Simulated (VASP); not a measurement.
# MgO in VASP: further runs

The runs below take MgO through single point, with r2SCAN, HSE06.

All numbers are computed with VASP 6.6.1; they aren't measurements. Logs are shortened: lines on timing, memory, paths and dates and some standing lists are left out, and cuts for length are marked.

## Step 1: The cell of the first run

The structure is tetragonal, space group I4/mmm (No. 139). Conventional cell: a = 2.973 Å, b = 2.973 Å, c = 4.309 Å, α = 90.00°, β = 90.00°, γ = 90.00°. Mg (site symmetry 4/mmm) has 6 O at 2.10 to 2.15 Å within 2.8 Å. Within 2.8 Å of O (site symmetry 4/mmm) lie 6 Mg at 2.10 to 2.15 Å.

## Step 2: Single point, r2SCAN (uniaxial x strain +2.5%)

POSCAR

```
MgO
1.0
    0.0000000000      2.1021674167      2.1021674167
    2.1547216021      0.0000000000      2.1021674167
    2.1547216021      2.1021674167      0.0000000000
Mg O
1 1
Direct
    0.0000000000      0.0000000000      0.0000000000
    0.5000000000      0.5000000000      0.5000000000
```

INCAR.step1

```
SYSTEM = MgO
ALGO = Normal
EDIFF = 1E-5
ENCUT = 920
GGA = PE
GGA_COMPAT = .False.
ISMEAR = 0
LASPH = .True.
LCHARG = .False.
LREAL = .False.
LWAVE = .True.
NBANDS = 15
NELM = 120
PREC = Accurate
SIGMA = 0.01
```

INCAR.step2

```
SYSTEM = MgO
ALGO = Normal
EDIFF = 1E-6
ENCUT = 920
GGA_COMPAT = .False.
ISIF = 2
ISMEAR = 0
ISTART = 1
LASPH = .True.
LCHARG = .True.
LELF = .True.
LMIXTAU = .True.
LREAL = .False.
LVHAR = .True.
LWAVE = .False.
METAGGA = R2SCAN
NBANDS = 15
NELM = 120
PREC = Accurate
SIGMA = 0.01
```

KPOINTS

```
k-points
0
Gamma
  10 10 10
  0 0 0
```

Potentials or basis: VASP PAW PBE potentials, release 64 (Mg_sv, O).

On the command line:

```console
cat potpaw_PBE.64/Mg_sv/POTCAR potpaw_PBE.64/O/POTCAR > POTCAR
cp INCAR.step1 INCAR
mpirun -np 1 vasp_std > vasp.out
cp INCAR.step2 INCAR
mpirun -np 1 vasp_std > vasp.out
```

OUTCAR:

```text
SYSTEM = MgO
   EDIFF = 1E-6
   ENCUT = 920
   ISIF = 2
   ISMEAR = 0
   ISTART = 1
   LASPH = .True.
   LREAL = .False.
   METAGGA = R2SCAN
   NELM = 120
   PREC = Accurate

 ion  position               nearest neighbor table
   1  0.000  0.000  0.000-   2 2.10   2 2.10   2 2.10   2 2.10
   2  0.500  0.500  0.500-   1 2.10   1 2.10   1 2.10   1 2.10

  LATTYP: Found a body centered tetragonal cell.
 ALAT       =     2.9729136711
 C/A-ratio  =     1.4495689014

  Lattice vectors:

 A1 = (   2.1547216021,   0.0000000000,   2.1021674167)
 A2 = (   2.1547216021,   0.0000000000,  -2.1021674167)
 A3 = (  -2.1547216021,   2.1021674167,   0.0000000000)

Analysis of symmetry for initial positions (statically):
=====================================================================
 Subroutine PRICEL returns:
 Original cell was already a primitive cell.

 Routine SETGRP: Setting up the symmetry group for a
 body centered tetragonal supercell.

 Subroutine GETGRP returns: Found 16 space group operations
 (whereof 16 operations were pure point group operations)
 out of a pool of 16 trial point group operations.

The static configuration has the point symmetry D_4h.

Analysis of symmetry for dynamics (positions and initial velocities):
=====================================================================
 Subroutine PRICEL returns:
 Original cell was already a primitive cell.

 Routine SETGRP: Setting up the symmetry group for a
 body centered tetragonal supercell.

 Subroutine GETGRP returns: Found 16 space group operations
 (whereof 16 operations were pure point group operations)
 out of a pool of 16 trial point group operations.

The dynamic configuration has the point symmetry D_4h.

 Subroutine INISYM returns: Found 16 space group operations
 (whereof 16 operations are pure point group operations),
 and found     1 'primitive' translations

----------------------------------------------------------------------------------------

                                     Primitive cell

  volume of cell :      19.0439

  direct lattice vectors                    reciprocal lattice vectors
     0.000000000  2.102167417  2.102167417    -0.232048539  0.237849753  0.237849753
     2.154721602  0.000000000  2.102167417     0.232048539 -0.237849753  0.237849753
     2.154721602  2.102167417  0.000000000     0.232048539  0.237849753 -0.237849753

  length of vectors
     2.972913671  3.010304475  3.010304475     0.408645977  0.408645977  0.408645977

  position of ions in fractional coordinates (direct lattice)
     0.000000000  0.000000000  0.000000000
     0.500000000  0.500000000  0.500000000

  ion indices of the primitive-cell ions
   primitive index   ion index
                 1           1
                 2           2

----------------------------------------------------------------------------------------

 KPOINTS: k-points

Automatic generation of k-mesh.
 Grid dimensions read from file:
 generate k-points for:   10   10   10

 Generating k-lattice:

  Cartesian coordinates                     Fractional coordinates (reciprocal lattice)
    -0.023204854  0.023784975  0.023784975     0.100000000  0.000000000  0.000000000
     0.023204854 -0.023784975  0.023784975     0.000000000  0.100000000  0.000000000
     0.023204854  0.023784975 -0.023784975     0.000000000  0.000000000  0.100000000

  Length of vectors
     0.040864598  0.040864598  0.040864598

  Shift w.r.t. Gamma in fractional coordinates (k-lattice)
     0.000000000  0.000000000  0.000000000

 Subroutine IBZKPT returns following result:
 ===========================================

 Found    102 irreducible k-points:

 Following reciprocal coordinates:
            Coordinates               Weight
  0.000000  0.000000  0.000000      1.000000
  0.100000 -0.000000 -0.000000      8.000000
  0.200000 -0.000000 -0.000000      8.000000
  0.300000 -0.000000 -0.000000      8.000000
  0.400000 -0.000000 -0.000000      8.000000
  0.500000 -0.000000 -0.000000      4.000000
[... 16 lines left out ...]
  0.300000  0.300000  0.000000      4.000000
  0.400000  0.300000  0.000000     16.000000
 [... further k-points ...]
   k-points           NKPTS =    102   k-points in BZ     NKDIM =    102   number of bands    NBANDS=     15
   number of dos      NEDOS =    301   number of ions     NIONS =      2
   total plane-waves  NPLWV =  27000
   dimension x,y,z NGX =    30 NGY =   30 NGZ =   30
   dimension x,y,z NGXF=    60 NGYF=   60 NGZF=   60
   ions per type =               1   1
   NGX,Y,Z   is equivalent  to a cutoff of  16.78, 16.57, 16.57 a.u.
   NGXF,Y,Z  is equivalent  to a cutoff of  33.55, 33.14, 33.14 a.u.
 SYSTEM =  MgO
   PREC   = accura    normal or accurate (medium, high low for compatibility)
   ISTART =      1    job   : 0-new  1-cont  2-samecut
   ICHARG =      0    charge: 1-file 2-atom 10-const
   ISPIN  =      1    spin polarized calculation?
   LNONCOLLINEAR =      F non collinear calculations
   LSORBIT =      F    spin-orbit coupling
   LASPH  =      T    aspherical Exc in radial PAW
   ENCUT  =  920.0 eV  67.62 Ry    8.22 a.u.   7.35  7.44  7.44*2*pi/ulx,y,z
   NELM   =    120;   NELMIN=  2; NELMDL=  0     # of ELM steps
   EDIFF  = 0.1E-05   stopping-criterion for ELM
   LREAL  =      F    real-space projection
   EDIFFG = 0.1E-04   stopping-criterion for IOM
   NSW    =      0    number of steps for IOM
   IBRION =     -1    ionic relax: 0-MD 1-quasi-New 2-CG
   NFREE  =      0    steps in history (QN), initial steepest desc. (CG)
   ISIF   =      2    stress and relaxation
   ISYM   =      2    0-nonsym 1-usesym 2-fastsym
   POTIM  = 0.5000    time-step for ionic-motion
   TEBEG  =    0.0;   TEEND  =   0.0 temperature during run
   PSTRESS=    0.0 pullay stress
   NELECT =      16.0000    total number of electrons
   NUPDOWN=      -1.0000    fix difference up-down
   EMIN   =  10.00;   EMAX   =-10.00  energy-range for DOS
   EFERMI =   0.00;   METHOD = LEGACY
   ISMEAR =     0;   SIGMA  =   0.01  broadening in eV -4-tet -1-fermi 0-gaus
   EFERMI_NEDOS =   21; number of points for ismear=-14 and -15
   IALGO  =     38    algorithm
   IMIX   =      4    mixing-type and parameters
     AMIX     =   0.40;   BMIX     =  1.00
     AMIX_MAG =   1.60;   BMIX_MAG =  1.00
  volume/ion in A,a.u.               =       9.52        64.26
  Fermi-wavevector in a.u.,A,eV,Ry     =   1.544767  2.919186 32.467640  2.386304
  Thomas-Fermi vector in A             =   2.650241
   LORBIT       =      0    0 simple, 1 ext, 2 COOP (PROOUT), +10 PAW based schemes
   METAGGA = R2SCAN    functional components
   LHFCALC =     F    Hartree Fock is set to
   AEXX    =    0.0000 exact exchange contribution
   IVDW    =     0    specifies the selected vdW correction
   LEPSILON=     F    determine dielectric tensor
   LRPA    =     F    only Hartree local field effects (RPA)
 non-spin polarized calculation
 Gauss-broadening in eV      SIGMA  =   0.01
  energy-cutoff  :      920.00
  volume of cell :       19.04
 maximum number of plane-waves:      1243
 NGX is ok and might be reduce to    30

 number of electron      15.9999994 magnetization

 Free energy of the ion-electron system (eV)
  ---------------------------------------------------
  ext. energy  EPLUGINS =         0.00000000
  ---------------------------------------------------
  free energy    TOTEN  =       -16.14672704 eV

  energy without entropy =      -16.14672704  energy(sigma->0) =      -16.14672704

 E-fermi :   2.5086     XC(G=0): -11.9344

 val. band max:        2.4049146530   @ k =   0.0000   0.0000   0.0000
 cond. band min:       7.8210711815   @ k =   0.0000   0.0000   0.0000
 fundamental gap:      5.4161565286
 Fermi energy:         2.5085571535

 k-point     1 :       0.0000    0.0000    0.0000
  band No.  band energies     occupation
      1     -72.6686      2.00000
      2     -37.7675      2.00000
      3     -37.7510      2.00000
      4     -37.7510      2.00000
      5     -15.7209      2.00000
      6       2.3537      2.00000
      7       2.3537      2.00000
      8       2.4049      2.00000
      9       7.8211      0.00000
     10      18.9529      0.00000
     11      19.2142      0.00000
     12      19.2142      0.00000
     13      23.1778      0.00000
     14      24.5847      0.00000
     15      25.3998      0.00000

 k-point     2 :       0.1000   -0.0000   -0.0000
  band No.  band energies     occupation
      1     -72.6678      2.00000
      2     -37.7710      2.00000
      3     -37.7560      2.00000
      4     -37.7516      2.00000
      5     -15.6178      2.00000
      6       1.7494      2.00000
      7       2.2911      2.00000
      8       2.3170      2.00000
      9       8.4342      0.00000
     10      17.8792      0.00000
     11      19.2796      0.00000
     12      19.4674      0.00000
     13      23.9083      0.00000
     14      24.6321      0.00000
     15      24.8581      0.00000

 k-point     3 :       0.2000   -0.0000   -0.0000
  band No.  band energies     occupation
      1     -72.6659      2.00000
      2     -37.7861      2.00000
      3     -37.7630      2.00000
      4     -37.7531      2.00000
      5     -15.3362      2.00000
      6       0.4589      2.00000
      7       2.1320      2.00000
      8       2.1335      2.00000
      9       9.6469      0.00000
     10      16.3618      0.00000
     11      19.7305      0.00000
     12      20.0152      0.00000
     13      23.3089      0.00000
     14      23.8401      0.00000
     15      25.9139      0.00000

 k-point     4 :       0.3000   -0.0000   -0.0000
  band No.  band energies     occupation
      1     -72.6636      2.00000
      2     -37.8091      2.00000
      3     -37.7672      2.00000
      4     -37.7550      2.00000
      5     -14.9602      2.00000
      6      -0.8443      2.00000
      7       1.9184      2.00000
      8       1.9437      2.00000
      9      10.6268      0.00000
     10      15.6767      0.00000
     11      19.7807      0.00000
     12      20.2425      0.00000
     13      23.8865      0.00000
     14      24.1742      0.00000
     15      25.3508      0.00000
[... 307 lines left out ...]
 k-point    22 :      -0.2000    0.2000    0.0000
  band No.  band energies     occupation
      1     -72.6628      2.00000
      2     -37.8063      2.00000
      3     -37.7708      2.00000
      4     -37.7628      2.00000
      5     -14.8600      2.00000
      6      -0.6195      2.00000
      7       1.0574      2.00000
      8       1.9186      2.00000
      9      11.5901      0.00000
     10      15.2721      0.00000
     11      18.4906      0.00000
     12      21.1630      0.00000
     13      21.7810      0.00000
     14      24.9337      0.00000
     15      28.7446      0.00000

 k-point    23 :       0.3000    0.3000    0.0000
  band No.  band energies     occupation
      1     -72.6618      2.00000
      2     -37.7966      2.00000
      3     -37.7835      2.00000
      4     -37.7701      2.00000
      5     -14.7648      2.00000
      6      -0.7078      2.00000
      7       1.3572      2.00000
      8       1.4844      2.00000
      9      12.0353      0.00000
     10      13.6601      0.00000
     11      18.0055      0.00000
     12      21.1675      0.00000
     13      21.4548      0.00000
     14      27.5483      0.00000
     15      31.2250      0.00000

 k-point    24 :       0.4000    0.3000    0.0000
  band No.  band energies     occupation
      1     -72.6604      2.00000
      2     -37.8071      2.00000
      3     -37.7865      2.00000
      4     -37.7740      2.00000
      5     -14.5376      2.00000
      6      -1.1207      2.00000
      7       1.0531      2.00000
      8       1.2870      2.00000
      9      12.7968      0.00000
     10      13.3924      0.00000
     11      17.1305      0.00000
     12      21.4747      0.00000
     13      21.9002      0.00000
     14      28.3518      0.00000
     15      30.6807      0.00000

 [... further k-points ...]

------------------------ aborting loop because EDIFF is reached ----------------------------------------

  FORCE on cell =-STRESS in cart. coord.  units (eV):
  Direction    XX          YY          ZZ          XY          YZ          ZX
  --------------------------------------------------------------------------------------
  -------------------------------------------------------------------------------------
  Total       -0.7211226     -0.2019657     -0.2019657      0.0000000      0.0000000     -0.0000000
  in kB      -60.6685911    -16.9915253    -16.9915253      0.0000000      0.0000000     -0.0000000
  external PRESSURE =     -31.5505472 kB  Pullay stress =       0.0000000 kB

 VOLUME and BASIS-vectors are now :
 -----------------------------------------------------------------------------
  energy-cutoff  :      920.00
  volume of cell :       19.04
      direct lattice vectors                 reciprocal lattice vectors
     0.000000000  2.102167417  2.102167417    -0.232048539  0.237849753  0.237849753
     2.154721602  0.000000000  2.102167417     0.232048539 -0.237849753  0.237849753
     2.154721602  2.102167417  0.000000000     0.232048539  0.237849753 -0.237849753

 POSITION                                       TOTAL-FORCE (eV/Angst)
 -----------------------------------------------------------------------------------
      0.00000      0.00000      0.00000         0.000000      0.000000      0.000000
      2.15472      2.10217      2.10217         0.000000      0.000000     -0.000000
 -----------------------------------------------------------------------------------
    total drift:                                0.000000      0.000000      0.000000

  FREE ENERGIE OF THE ION-ELECTRON SYSTEM (eV)
  ---------------------------------------------------
  free  energy   TOTEN  =       -16.1467270373 eV

  energy  without entropy=      -16.1467270373  energy(sigma->0) =      -16.14672704
```

Wall time 3.2 min (1 thread of Intel Xeon Platinum 8488C (Sapphire Rapids), shared host); peak memory 0.21 GiB.

What came out:

| Item | Value |
| --- | --- |
| Free energy | -16.1467 eV |
| Pressure | -3.2 GPa |
| Band gap on the k mesh | 5.42 eV |

Levels at points of the mesh, in eV from the valence-band top:
```
           k point  band 5  band 6  band 7  band 8  band 9  band 10  band 11  band 12
(0.00, 0.00, 0.00)  -18.13   -0.05   -0.05    0.00    5.42    16.55    16.81    16.81
(0.50, 0.00, 0.00)  -16.90   -4.55   -0.71   -0.66    8.67    13.58    17.01    17.56
(0.50, 0.50, 0.00)  -16.67   -4.00   -1.48   -1.33    9.90    10.90    14.18    19.78
(0.00, 0.50, 0.50)  -16.74   -4.08   -1.30   -1.30   10.16    10.94    13.85    20.32
```

Caveat: the cell differs from its parent crystal (uniaxial x strain +2.5%); the cell stands under tension; the PAW data sets were made with another functional, which shifts forces and pressure a little.

## Step 3: Single point, HSE06 (strain along [111] +1.5%)

POSCAR

```
MgO
1.0
    0.0210216742      2.1231890900      2.1231890900
    2.1231890900      0.0210216742      2.1231890900
    2.1231890900      2.1231890900      0.0210216742
Mg O
1 1
Direct
    0.0000000000      0.0000000000      0.0000000000
    0.5000000000      0.5000000000      0.5000000000
```

INCAR.step1

```
SYSTEM = MgO
PREC = Accurate ; ENCUT = 520
EDIFF = 1E-5 ; ISMEAR = 0
SIGMA = 0.01 ; LREAL = .False.
LASPH = .True. ; NELM = 80
ALGO = Normal ; ISIF = 2
LWAVE = .True. ; LCHARG = .False.
GGA = PE ; NBANDS = 11
```

INCAR.step2

```
SYSTEM = MgO
PREC = Accurate ; ENCUT = 520
EDIFF = 1E-7 ; ISMEAR = 0
SIGMA = 0.01 ; LREAL = .False.
LASPH = .True. ; NELM = 80
ALGO = Normal ; ISIF = 2
LWAVE = .False. ; LCHARG = .False.
GGA = PE ; LHFCALC = .True.
HFSCREEN = 0.2079 ; PRECFOCK = Normal
ISTART = 1 ; NBANDS = 11
```

KPOINTS

```
Automatic mesh
0
Gamma
  8 8 8
  0 0 0
```

Potentials or basis: VASP PAW PBE potentials, release 64 (Mg, O).

On the command line:

```console
cat potpaw_PBE.64/Mg/POTCAR potpaw_PBE.64/O/POTCAR > POTCAR
cp INCAR.step1 INCAR
mpirun -np 1 vasp_std > vasp.out
cp INCAR.step2 INCAR
mpirun -np 1 vasp_std > vasp.out
```

It took 54 min on 1 thread of AMD EPYC 9R45 (Zen 5), shared host; peak memory 0.24 GiB.

It converged, with:

```yaml
Free_energy: -14.2046 eV
Pressure: -3.1 GPa
Band_gap_on_the_k_mesh: 6.30 eV
```

Stress tensor (GPa, compression positive):
```
-3.06 -1.56 -1.56
-1.56 -3.06 -1.56
-1.56 -1.56 -3.06
```

Levels at points of the mesh, in eV from the valence-band top:
```tsv
k point	band 1	band 2	band 3	band 4	band 5	band 6	band 7	band 8	band 9
(0.00, 0.00, 0.00)	-18.81	-0.11	0.00	0.00	6.30	17.37	17.80	17.80	21.55
(0.50, 0.00, 0.00)	-17.48	-4.91	-0.80	-0.72	9.53	14.76	18.01	18.20	22.80
(0.50, 0.50, 0.00)	-17.22	-4.38	-1.55	-1.43	10.78	11.71	15.20	21.08	21.27
(0.50, 0.50, 0.50)	-17.53	-4.97	-0.67	-0.67	9.67	14.54	18.39	18.39	22.98
```

Caveat: the cell differs from its parent crystal (strain along [111] +1.5%); the cell stands under tension; the PAW data sets were made with another functional, which shifts forces and pressure a little.

[end of part 1 of 2]
